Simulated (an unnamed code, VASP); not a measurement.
FeGe2: VASP beside the unnamed code

```
Fe Ge
1.0
    -2.95956    2.95956    2.45140
     2.95956   -2.95956    2.45140
     2.95956    2.95956   -2.45140
Fe Ge
2 4
Direct
  0.75000 0.75000 0.00000
  0.25000 0.25000 0.00000
  0.15489 0.65489 0.80979
  0.34511 0.15489 0.50000
  0.65489 0.84511 0.50000
  0.84511 0.34511 0.19021
```

Alike in both runs: task electric field gradients; functional PBEsol; k mesh 9 × 9 × 9; occupations fermi-dirac, width 0.05 eV; collinear spin.

|  | VASP | unnamed code |
| --- | --- | --- |
| version | VASP 6.6.1 | unnamed code |
| potentials or method | VASP PAW PBE potentials, release 64 (Fe, Ge_d) | plane-wave PAW, scalar-relativistic |
| plane-wave cutoff (eV) | 520 | 420 |
| valence electrons in the cell | 72 | 88 |

|  | VASP | unnamed code | unnamed code less VASP |
| --- | --- | --- | --- |
| pressure (GPa) | -5.4 | -5.5 | -0.11 |
| traceless stress, the component that is largest in VASP (GPa) | 1.60 | 1.60 | 0.000 |
| rms of the force components (eV/Å) | 0.082 | 0.081 | -0.0016 |
| net moment per atom (μB) | 0.39 | 0.39 | +0.001 |
| size of the moment on the site where the two differ most (μB) | 0.05 | 0.04 | -0.009 |
| size of Vzz on the site where it differs most (V/Å²) | 72.2 | 76.3 | +4.17 |

VASP's potentials were made for PBE, not for PBEsol. Site moments also hang on the region over which each program counts them. Atom by atom the forces differ by 0.002 eV/Å (rms over components). VASP's potentials hold 72 valence electrons a cell and the unnamed code's 88, so a difference there can come from the potentials and not from the codes.

Time and hardware:

- unnamed code: 40 s of wall time on 2 threads of an Arm Neoverse V1, started by `dft run input.yaml --threads 2 --pin off --max-ram 5120MiB --backend cpu --events-out ev --progress --plain --runs-dir out`.

Each time is that of a single run on a shared host, so it is rough. A time includes anything else that the run computed. The unnamed code was a development build. These times show the scale of the cost.
